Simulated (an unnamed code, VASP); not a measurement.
C in VASP and in the unnamed code

```xyz
2
Lattice="0.0000 2.0461 1.7349 1.5164 0.0000 1.7349 1.5164 2.0461 0.0000" Properties=species:S:1:pos:R:3 pbc="T T T"
C     1.5164    2.0461    1.7349
C     2.2745    3.0691    2.6023
```

Change from the starting cell: strain +e along x and -e along y -0.1500, strain +e along z and -e/2 along x and y -0.0175.

Alike in both runs: task single point; functional LDA; k mesh 12 × 12 × 12; occupations gaussian, width 0.05 eV; no spin polarisation.

```csv
,VASP,unnamed code
version,VASP 6.6.1,unnamed code
potentials or method,"VASP PAW LDA potentials, release 64 (C), cutoff 520 eV","scalar-relativistic, plane waves, PAW"
valence electrons in the cell,8,8
```

The unnamed code gave:

* gap on the k mesh at the Fermi level (eV): none
* pressure (GPa): 12.5
* traceless stress, the component that is largest in VASP (GPa): -173.11

Task: Which values does VASP return?

Result: gap on the k mesh at the Fermi level (eV): none; pressure (GPa): 14.1; traceless stress, the component that is largest in VASP (GPa): -172.75.

LDA's correlation is that of Perdew and Zunger in VASP and of Perdew and Wang (1992) in the unnamed code. A gap of «none» marks a metal or a gap that the smearing closes.

Time and hardware:

- unnamed code: 1.9 s of wall time on 1 thread of an Arm Neoverse V2, started by `dft run input.yaml --threads 1 --pin off --max-ram 2048MiB --backend cpu --events-out ev --progress --plain --runs-dir out`.

Each time is that of a single run on a host shared with other jobs, which can slow it. A run may also have computed things that aren't shown. The unnamed code was a development build.
